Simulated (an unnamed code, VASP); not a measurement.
# One calculation of Rh, two programs

```
Rh
1.0
     0.00003    1.89032    1.89027
     1.89023    0.00002    1.89028
     1.89026    1.89035    0.00000
Rh
1
Direct
  0.00000 0.00000 0.00000
```

Change from the starting cell: cell sheared at random, sigma 0.01, atoms nudged by 0.01 Å; relaxed back.

Alike in both runs: functional PBEsol; k mesh 16 × 16 × 16; occupations gaussian, width 0.15 eV; no spin polarisation.

The unnamed code relaxed the structure, and its values are those at the end. VASP's run is a single point on that final structure, the one shown.

|  | VASP | unnamed code |
| --- | --- | --- |
| version | VASP 6.6.1 | unnamed code |
| potentials or method | VASP PAW PBE potentials, release 64 (Rh_pv) | scalar-relativistic, plane waves, PAW |
| plane-wave cutoff (eV) | 520 | 420 |
| valence electrons in the cell | 15 | 17 |

VASP gave:

```
gap on the k mesh at the Fermi level (eV) : none
pressure (GPa)                            : -0.2
```

Q: Which values does the unnamed code return?

A: gap on the k mesh at the Fermi level (eV): none; pressure (GPa): 0.0.

VASP's potentials were made for PBE, not for PBEsol. A gap of «none» marks a metal or a gap that the smearing closes. VASP's potentials hold 15 valence electrons a cell and the unnamed code's 17, so a difference there can come from the potentials and not from the codes.

Time and hardware:

|  | unnamed code | VASP |
| --- | --- | --- |
| wall time | 62 s | not given |
| run on | 1 thread | 1 core |
| processor | Intel Xeon 6975P-C (Granite Rapids) | Intel Xeon Platinum 8375C (Ice Lake) |
| launch command | `dft run input.yaml --threads 1 --pin off --max-ram 2560MiB --backend cpu --events-out ev --progress --plain --runs-dir out` | `mpirun -np 1 vasp_std > vasp.out` |

Each time is that of a single run on a shared host, so it is rough. The unnamed code's time covers its whole relaxation, of 5 steps. The unnamed code was a development build.
